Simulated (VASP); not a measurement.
A run of VASP 6.6.1:

Contents of INCAR:

```
PREC = Accurate
ENCUT = 500
EDIFF = 1E-6
ISMEAR = 0
SIGMA = 0.1
LREAL = False
LASPH = True
NELM = 120
ALGO = Normal
ISIF = 2
LWAVE = False
LCHARG = False
GGA = PS
NBANDS = 19
GGA_COMPAT = False
```

KPOINTS

```
regular mesh
0
Gamma
  18 18 10
```

The input POSCAR:

```
Ti
1.0
    2.9000872187      0.0000000000      0.0000000000
   -1.4500436093      2.5115492046      0.0000000000
    0.0000000000      0.0000000000      4.5905552105
Ti
2
Direct
    0.3333333333      0.6666666667      0.2500000000
    0.6666666667      0.3333333333      0.7500000000
```

Potentials or basis: VASP PAW PBE potentials, release 64 (Ti_sv).

The run is started by

```console
$ cat potpaw_PBE.64/Ti_sv/POTCAR > POTCAR
$ mpirun -np 1 vasp_std > vasp.out
```

Hardware: 1 thread of Intel Xeon 8481C, with other jobs on the host.

Problem. How long does it take, and how much memory?

Solution. Run time: 2.6 min on 1 thread of Intel Xeon 8481C, with other jobs on the host, peak memory 0.23 GiB. Counts: scf iterations 13, k points 222.
